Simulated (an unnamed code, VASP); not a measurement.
**One calculation of Gd, two programs**

```xyz
1
Lattice="-2.0283 2.0283 2.0283 2.0283 -2.0283 2.0283 2.0283 2.0283 -2.0283" Properties=species:S:1:pos:R:3 pbc="T T T"
Gd    0.0000    0.0000    0.0000
```

Alike in both runs: task single point; functional PBE; k mesh 15 × 15 × 15; occupations fermi-dirac, width 0.08 eV; collinear spin.

|  | VASP | unnamed code |
| --- | --- | --- |
| version | VASP 6.6.1 | unnamed code |
| potentials or method | VASP PAW PBE potentials, release 64 (Gd), cutoff 520 eV | all-electron LAPW, scalar-relativistic |

The unnamed code gave:

- pressure (GPa): 0.0
- net moment per atom (μB): 7.62
- size of the moment on the site where the two differ most (μB): 7.44

Problem. Estimate VASP's values.

Solution. Pressure (GPa): 0.0; net moment per atom (μB): 7.63; size of the moment on the site where the two differ most (μB): 7.00.

Site moments also hang on the region over which each program counts them. The unnamed code ran all-electron here, and VASP with PAW potentials.

Neither program's run includes spin-orbit coupling.

How long it took:

- unnamed code: 43 s of wall time on 1 thread of an Arm Neoverse V1, started by `dft run input.yaml --threads 1 --pin off --max-ram 3072MiB --backend cpu --events-out ev --progress --plain --runs-dir out`.

Each run was timed once on a shared host, so it is rough. A time includes anything else that the run computed. The unnamed code was a development build.
